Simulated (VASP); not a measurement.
# TaHg3S4 (I-43m) in VASP: single point with PBE

Aim: the single point of TaHg3S4 with PBE.

Program: VASP 6.6.1. These are calculated values, not measurements. Logs are shortened: lines on timing, memory, paths and dates and some standing lists are left out, and cuts for length are marked.

## 1. The cell of the first run

The structure is cubic, space group I-43m (No. 217). The conventional cell has a = 7.484 Å, b = 7.484 Å, c = 7.484 Å, α = 90.00°, β = 90.00°, γ = 90.00°. Within 3.1 Å of S (site symmetry 3m) lie 1 Ta at 2.33 Å and 3 Hg at 3.06 Å. Hg (site symmetry -42m) has 8 S at 3.06 to 3.64 Å and 4 Hg at 3.74 Å and 2 Ta at 3.74 Å within 4.0 Å. Ta (site symmetry -43m) has 4 S at 2.33 Å within 3.1 Å.

## 2. Single point, PBE

The input, INCAR:

```
PREC     = Accurate       # precision mode
ENCUT    = 500            # plane-wave cutoff, eV
EDIFF    = 1E-6           # SCF threshold, eV
ISMEAR   = 0              # smearing method
SIGMA    = 0.1095         # smearing width, eV
LREAL    = F              # projectors in reciprocal space
LASPH    = T              # aspherical terms in the spheres
NELM     = 120            # most SCF steps
ALGO     = Normal         # electronic algorithm
ISIF     = 2              # what is computed and relaxed
LWAVE    = F              # write WAVECAR
LCHARG   = F              # write CHGCAR
GGA      = PE             # functional
NBANDS   = 46             # bands
GGA_COMPAT= F
```

The input, KPOINTS:

```
regular mesh
0
Gamma
  7 7 7
```

The input, POSCAR:

```
TaHg3S4
1.0
   -3.7418990000      3.7418990000      3.7418990000
    3.7418990000     -3.7418990000      3.7418990000
    3.7418990000      3.7418990000     -3.7418990000
S Hg Ta
4 3 1
Direct
    0.3600000000      0.3600000000      0.3600000000
    0.6400000000      0.0000000000      0.0000000000
    0.0000000000      0.0000000000      0.6400000000
    0.0000000000      0.6400000000      0.0000000000
    0.0000000000      0.5000000000      0.5000000000
    0.5000000000      0.0000000000      0.5000000000
    0.5000000000      0.5000000000      0.0000000000
    0.0000000000      0.0000000000      0.0000000000
```

Potentials or basis: VASP PAW PBE potentials, release 64 (S, Hg, Ta_pv).

Run with:

```console
$ cat potpaw_PBE.64/S/POTCAR potpaw_PBE.64/Hg/POTCAR potpaw_PBE.64/Ta_pv/POTCAR > POTCAR
$ mpirun -np 1 vasp_std > vasp.out
```

OUTCAR:

```text
PREC = Accurate
   ENCUT = 500
   EDIFF = 1E-6
   ISMEAR = 0
   LREAL = F
   LASPH = T
   NELM = 120
   ISIF = 2
   GGA = PE

 ion  position               nearest neighbor table
   1  0.360  0.360  0.360-   8 2.33   6 3.06   7 3.06   5 3.06
   2  0.640  0.000  0.000-   8 2.33   5 3.06   6 3.06   7 3.06
   3  0.000  0.000  0.640-   8 2.33   7 3.06   5 3.06   6 3.06
   4  0.000  0.640  0.000-   8 2.33   6 3.06   5 3.06   7 3.06
   5  0.000  0.500  0.500-   1 3.06   3 3.06   4 3.06   2 3.06   7 3.74   6 3.74   7 3.74   6 3.74

   6  0.500  0.000  0.500-   1 3.06   2 3.06   3 3.06   4 3.06   7 3.74   7 3.74   5 3.74   5 3.74

   7  0.500  0.500  0.000-   1 3.06   2 3.06   4 3.06   3 3.06   6 3.74   6 3.74   5 3.74   5 3.74

   8  0.000  0.000  0.000-   1 2.33   2 2.33   3 2.33   4 2.33

  LATTYP: Found a body centered cubic cell.
 ALAT       =     7.4837980000

  Lattice vectors:

 A1 = (  -3.7418990000,   3.7418990000,   3.7418990000)
 A2 = (   3.7418990000,  -3.7418990000,   3.7418990000)
 A3 = (   3.7418990000,   3.7418990000,  -3.7418990000)

Analysis of symmetry for initial positions (statically):
=====================================================================
 Subroutine PRICEL returns:
 Original cell was already a primitive cell.

 Routine SETGRP: Setting up the symmetry group for a
 body centered cubic supercell.

 Subroutine GETGRP returns: Found 24 space group operations
 (whereof 24 operations were pure point group operations)
 out of a pool of 48 trial point group operations.

The static configuration has the point symmetry T_d .

Analysis of symmetry for dynamics (positions and initial velocities):
=====================================================================
 Subroutine PRICEL returns:
 Original cell was already a primitive cell.

 Routine SETGRP: Setting up the symmetry group for a
 body centered cubic supercell.

 Subroutine GETGRP returns: Found 24 space group operations
 (whereof 24 operations were pure point group operations)
 out of a pool of 48 trial point group operations.

The dynamic configuration has the point symmetry T_d .

 Subroutine INISYM returns: Found 24 space group operations
 (whereof 24 operations are pure point group operations),
 and found     1 'primitive' translations

----------------------------------------------------------------------------------------

                                     Primitive cell

  volume of cell :     209.5734

  direct lattice vectors                    reciprocal lattice vectors
    -3.741899000  3.741899000  3.741899000     0.000000000  0.133621992  0.133621992
     3.741899000 -3.741899000  3.741899000     0.133621992  0.000000000  0.133621992
     3.741899000  3.741899000 -3.741899000     0.133621992  0.133621992  0.000000000

  length of vectors
     6.481159185  6.481159185  6.481159185     0.188970034  0.188970034  0.188970034

  position of ions in fractional coordinates (direct lattice)
     0.360000000  0.360000000  0.360000000
     0.640000000  0.000000000  0.000000000
     0.000000000  0.000000000  0.640000000
     0.000000000  0.640000000  0.000000000
     0.000000000  0.500000000  0.500000000
     0.500000000  0.000000000  0.500000000
     0.500000000  0.500000000  0.000000000
     0.000000000  0.000000000  0.000000000

  ion indices of the primitive-cell ions
   primitive index   ion index
                 1           1
                 2           2
                 3           3
                 4           4
                 5           5
                 6           6
                 7           7
                 8           8

----------------------------------------------------------------------------------------

 KPOINTS: regular mesh

Automatic generation of k-mesh.
 Grid dimensions read from file:
 generate k-points for:    7    7    7

 Generating k-lattice:

  Cartesian coordinates                     Fractional coordinates (reciprocal lattice)
     0.000000000  0.019088856  0.019088856     0.142857143  0.000000000  0.000000000
     0.019088856  0.000000000  0.019088856     0.000000000  0.142857143  0.000000000
     0.019088856  0.019088856  0.000000000     0.000000000  0.000000000  0.142857143

  Length of vectors
     0.026995719  0.026995719  0.026995719

  Shift w.r.t. Gamma in fractional coordinates (k-lattice)
     0.000000000  0.000000000  0.000000000

 Subroutine IBZKPT returns following result:
 ===========================================

 Found     20 irreducible k-points:

 Following reciprocal coordinates:
            Coordinates               Weight
  0.000000  0.000000  0.000000      1.000000
  0.142857  0.000000  0.000000     12.000000
  0.285714  0.000000  0.000000     12.000000
  0.428571  0.000000  0.000000     12.000000
  0.142857  0.142857  0.000000     24.000000
  0.285714  0.142857 -0.000000     48.000000
[... 12 lines left out ...]
 -0.428571 -0.428571  0.285714      8.000000
 -0.428571  0.428571  0.428571      6.000000
   k-points           NKPTS =     20   k-points in BZ     NKDIM =     20   number of bands    NBANDS=     46
   number of dos      NEDOS =    301   number of ions     NIONS =      8
   total plane-waves  NPLWV = 110592
   dimension x,y,z NGX =    48 NGY =   48 NGZ =   48
   dimension x,y,z NGXF=    96 NGYF=   96 NGZF=   96
   ions per type =               4   3   1
   NGX,Y,Z   is equivalent  to a cutoff of  12.31, 12.31, 12.31 a.u.
   NGXF,Y,Z  is equivalent  to a cutoff of  24.62, 24.62, 24.62 a.u.
 SYSTEM =  unknown system
   PREC   = accura    normal or accurate (medium, high low for compatibility)
   ISTART =      0    job   : 0-new  1-cont  2-samecut
   ICHARG =      2    charge: 1-file 2-atom 10-const
   ISPIN  =      1    spin polarized calculation?
   LNONCOLLINEAR =      F non collinear calculations
   LSORBIT =      F    spin-orbit coupling
   LASPH  =      T    aspherical Exc in radial PAW
   ENCUT  =  500.0 eV  36.75 Ry    6.06 a.u.  11.82 11.82 11.82*2*pi/ulx,y,z
   NELM   =    120;   NELMIN=  2; NELMDL= -5     # of ELM steps
   EDIFF  = 0.1E-05   stopping-criterion for ELM
   LREAL  =      F    real-space projection
   EDIFFG = 0.1E-04   stopping-criterion for IOM
   NSW    =      0    number of steps for IOM
   IBRION =     -1    ionic relax: 0-MD 1-quasi-New 2-CG
   NFREE  =      0    steps in history (QN), initial steepest desc. (CG)
   ISIF   =      2    stress and relaxation
   ISYM   =      2    0-nonsym 1-usesym 2-fastsym
   POTIM  = 0.5000    time-step for ionic-motion
   TEBEG  =    0.0;   TEEND  =   0.0 temperature during run
   PSTRESS=    0.0 pullay stress
   NELECT =      71.0000    total number of electrons
   NUPDOWN=      -1.0000    fix difference up-down
   EMIN   =  10.00;   EMAX   =-10.00  energy-range for DOS
   EFERMI =   0.00;   METHOD = LEGACY
   ISMEAR =     0;   SIGMA  =   0.11  broadening in eV -4-tet -1-fermi 0-gaus
   EFERMI_NEDOS =   21; number of points for ismear=-14 and -15
   IALGO  =     38    algorithm
   IMIX   =      4    mixing-type and parameters
     AMIX     =   0.40;   BMIX     =  1.00
     AMIX_MAG =   1.60;   BMIX_MAG =  1.00
  volume/ion in A,a.u.               =      26.20       176.78
  Fermi-wavevector in a.u.,A,eV,Ry     =   1.141254  2.156657 17.721046  1.302460
  Thomas-Fermi vector in A             =   2.277954
   LORBIT       =      0    0 simple, 1 ext, 2 COOP (PROOUT), +10 PAW based schemes
   GGA     = PE    functional components
   LHFCALC =     F    Hartree Fock is set to
   AEXX    =    0.0000 exact exchange contribution
   IVDW    =     0    specifies the selected vdW correction
   LEPSILON=     F    determine dielectric tensor
   LRPA    =     F    only Hartree local field effects (RPA)
 non-spin polarized calculation
 Gauss-broadening in eV      SIGMA  =   0.11
  energy-cutoff  :      500.00
  volume of cell :      209.57
 maximum number of plane-waves:      5425
   NGX = 23   NGY = 23   NGZ = 23

 number of electron      71.0000013 magnetization

 Free energy of the ion-electron system (eV)
  ---------------------------------------------------
  ext. energy  EPLUGINS =         0.00000000
  ---------------------------------------------------
  free energy    TOTEN  =       -29.74644262 eV

  energy without entropy =      -29.66824815  energy(sigma->0) =      -29.70734539

 E-fermi :   2.0134     XC(G=0):  -9.3776

 val. band max:        1.9923999945   @ k =   0.2857   0.2857   0.1429
 cond. band min:       2.0192428190   @ k =   0.1429   0.1429   0.0000
 fundamental gap:      0.0268428245
 Fermi energy:         2.0133720696

 k-point     1 :       0.0000    0.0000    0.0000
  band No.  band energies     occupation
      1     -33.1342      2.00000
      2     -33.1342      2.00000
      3     -33.1342      2.00000
      4     -10.7943      2.00000
      5      -9.9493      2.00000
      6      -9.9493      2.00000
[... 38 lines left out ...]
     45       6.8750      0.00000
     46       7.7222      0.00000

 k-point     2 :       0.1429    0.0000    0.0000
  band No.  band energies     occupation
      1     -33.1342      2.00000
      2     -33.1342      2.00000
      3     -33.1342      2.00000
      4     -10.7535      2.00000
      5      -9.9677      2.00000
      6      -9.9595      2.00000
[... 38 lines left out ...]
     45       6.9031      0.00000
     46       7.4955      0.00000

 k-point     3 :       0.2857    0.0000    0.0000
  band No.  band energies     occupation
      1     -33.1343      2.00000
      2     -33.1342      2.00000
      3     -33.1342      2.00000
      4     -10.6464      2.00000
      5     -10.0289      2.00000
      6      -9.9783      2.00000
[... 822 lines left out ...]
     45       5.6959      0.00000
     46       7.4249      0.00000

 k-point    20 :      -0.4286    0.4286    0.4286
  band No.  band energies     occupation
      1     -33.1343      2.00000
      2     -33.1343      2.00000
      3     -33.1343      2.00000
      4     -10.3368      2.00000
      5     -10.0610      2.00000
      6     -10.0610      2.00000
[... 38 lines left out ...]
     45       5.3919      0.00000
     46       7.3999      0.00000

------------------------ aborting loop because EDIFF is reached ----------------------------------------

  FORCE on cell =-STRESS in cart. coord.  units (eV):
  Direction    XX          YY          ZZ          XY          YZ          ZX
  --------------------------------------------------------------------------------------
  -------------------------------------------------------------------------------------
  Total       -2.6424851     -2.6424851     -2.6424851      0.0000000      0.0000000      0.0000000
  in kB      -20.2016552    -20.2016552    -20.2016552      0.0000000      0.0000000      0.0000000
  external PRESSURE =     -20.2016552 kB  Pullay stress =       0.0000000 kB

 VOLUME and BASIS-vectors are now :
 -----------------------------------------------------------------------------
  energy-cutoff  :      500.00
  volume of cell :      209.57
      direct lattice vectors                 reciprocal lattice vectors
    -3.741899000  3.741899000  3.741899000     0.000000000  0.133621992  0.133621992
     3.741899000 -3.741899000  3.741899000     0.133621992  0.000000000  0.133621992
     3.741899000  3.741899000 -3.741899000     0.133621992  0.133621992  0.000000000

 POSITION                                       TOTAL-FORCE (eV/Angst)
 -----------------------------------------------------------------------------------
      1.34708      1.34708      1.34708        -0.250185     -0.250185     -0.250185
     -2.39482      2.39482      2.39482        -0.250185      0.250185      0.250185
      2.39482      2.39482     -2.39482         0.250185      0.250185     -0.250185
      2.39482     -2.39482      2.39482         0.250185     -0.250185      0.250185
      3.74190      0.00000      0.00000        -0.000000     -0.000000      0.000000
      0.00000      3.74190      0.00000        -0.000000      0.000000      0.000000
      0.00000      0.00000      3.74190        -0.000000      0.000000      0.000000
      0.00000      0.00000      0.00000        -0.000000     -0.000000      0.000000
 -----------------------------------------------------------------------------------
    total drift:                               -0.000001     -0.000001      0.000000

  FREE ENERGIE OF THE ION-ELECTRON SYSTEM (eV)
  ---------------------------------------------------
  free  energy   TOTEN  =       -29.7464426202 eV

  energy  without entropy=      -29.6682481548  energy(sigma->0) =      -29.70734539
```

It took 2.7 min on 1 thread of Intel Xeon (Emerald Rapids), shared host; peak memory 0.42 GiB.

Results:

| Property | Result |
| --- | --- |
| Free energy | -29.7464 eV |
| Pressure | -2.0 GPa |
| Largest force | 0.433 eV/Å |
| Band gap on the k mesh | zero (an odd number of electrons rules out a gap without spin polarisation) |

Forces in eV/Å, atoms in the order of the input:
```
S   -0.250 -0.250 -0.250
S   -0.250  0.250  0.250
S    0.250  0.250 -0.250
S    0.250 -0.250  0.250
Hg   0.000  0.000  0.000
Hg   0.000  0.000  0.000
Hg   0.000  0.000  0.000
Ta   0.000  0.000  0.000
```

Levels at points of the mesh, in eV from the Fermi level:
| k point | band 33 | band 34 | band 35 | band 36 | band 37 | band 38 |
| --- | --- | --- | --- | --- | --- | --- |
| (0.00, 0.00, 0.00) | -2.59 | -2.59 | -2.31 | -0.12 | -0.12 | 2.24 |

Caveat: spin-orbit coupling is left out, which moves the levels of the heavy elements; an odd number of electrons without spin polarisation forces a metal; a magnetic or distorted state may lie lower.

The gap in the log of VASP goes by the Fermi energy; the results here count the filled bands.